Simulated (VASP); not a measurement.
Wanted: the native input for a VASP 6.6.1 run.

```
Task                   : single point
Functional             : LDA
Potentials or basis    : VASP PAW LDA potentials, release 64 (Ni, Si)
Cutoff                 : 600 eV
k mesh                 : 14 × 14 × 14
Occupations            : gaussian, width 0.1 eV
Spin                   : no spin polarisation
Dipole correction      : no
Further INCAR settings : ALGO = Normal; EDIFF = 1e-06; NBANDS = 16
```

The structure of Si2Ni lies in POSCAR:

```
Si2Ni
1.0
    0.0000000000      2.6756174277      2.6756174277
    2.6756174277      0.0000000000      2.6756174277
    2.6756174277      2.6756174277      0.0000000000
Ni Si
1 2
Direct
    0.0000000000      0.0000000000      0.0000000000
    0.2500000000      0.2500000000      0.2500000000
    0.7500000000      0.7500000000      0.7500000000
```

One way to write it, as run:

INCAR

```
PREC = Accurate
ENCUT = 600
EDIFF = 1E-6
ISMEAR = 0
SIGMA = 0.1
LREAL = False
LASPH = True
NELM = 120
ALGO = Normal
ISIF = 2
LWAVE = False
LCHARG = False
NBANDS = 16
GGA_COMPAT = False
```

KPOINTS

```
Automatic mesh
0
Gamma
  14 14 14
```

Potentials or basis: VASP PAW LDA potentials, release 64 (Ni, Si).

The run is started by

```console
$ cat potpaw_LDA.64/Ni/POTCAR potpaw_LDA.64/Si/POTCAR > POTCAR
$ mpirun -np 1 vasp_std > vasp.out
```

It gave:

```yaml
Pressure: 0.1 GPa
Band_gap_on_the_k_mesh: zero (bands 9 and 10 overlap by 2.16 eV)
```

It took 68 s on 1 thread of Intel(R) Xeon(R) Processor (Emerald Rapids) (shared host), peak memory 0.2 GiB.
